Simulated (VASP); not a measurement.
A run of VASP 6.6.1:

Contents of INCAR:

```
  PREC = Accurate
  ENCUT = 400
  EDIFF = 1E-6
  ISMEAR = -1
  SIGMA = 0.02
  LREAL = False
  LASPH = True
  NELM = 120
  ALGO = Normal
  ISIF = 2
  LWAVE = False
  LCHARG = False
  LDIPOL = True
  IDIPOL = 3
  DIPOL = 0.5 0.5 0.296
  GGA = PE
  NBANDS = 18
  GGA_COMPAT = False
  NELMDL = -8
```

The input KPOINTS:

```
Automatic mesh
0
Gamma
  6 6 1
  0 0 0.5
```

The input POSCAR:

```
PdSeS
1.0
    3.9272773337      0.0000000000      0.0000000000
   -1.9636386669      3.4011219387      0.0000000000
    0.0000000000      0.0000000000     30.3866332384
Pd S Se
1 1 1
Direct
    0.3333333333      0.6666666667      0.2966370200
    0.6666666667      0.3333333333      0.3326457348
    0.6666666667      0.3333333333      0.2592658311
```

Potentials or basis: VASP PAW PBE potentials, release 64 (Pd, S, Se).

Command:

```console
$ cat potpaw_PBE.64/Pd/POTCAR potpaw_PBE.64/S/POTCAR potpaw_PBE.64/Se/POTCAR > POTCAR
$ mpirun -np 1 vasp_std > vasp.out
```

Hardware: 1 thread of Intel Xeon 8481C (shared host).

Q: Estimate the wall time of this run.

A: It took 2.4 min on 1 thread of Intel Xeon 8481C (shared host), peak memory 0.38 GiB. Counts: scf iterations 28, k points 7.
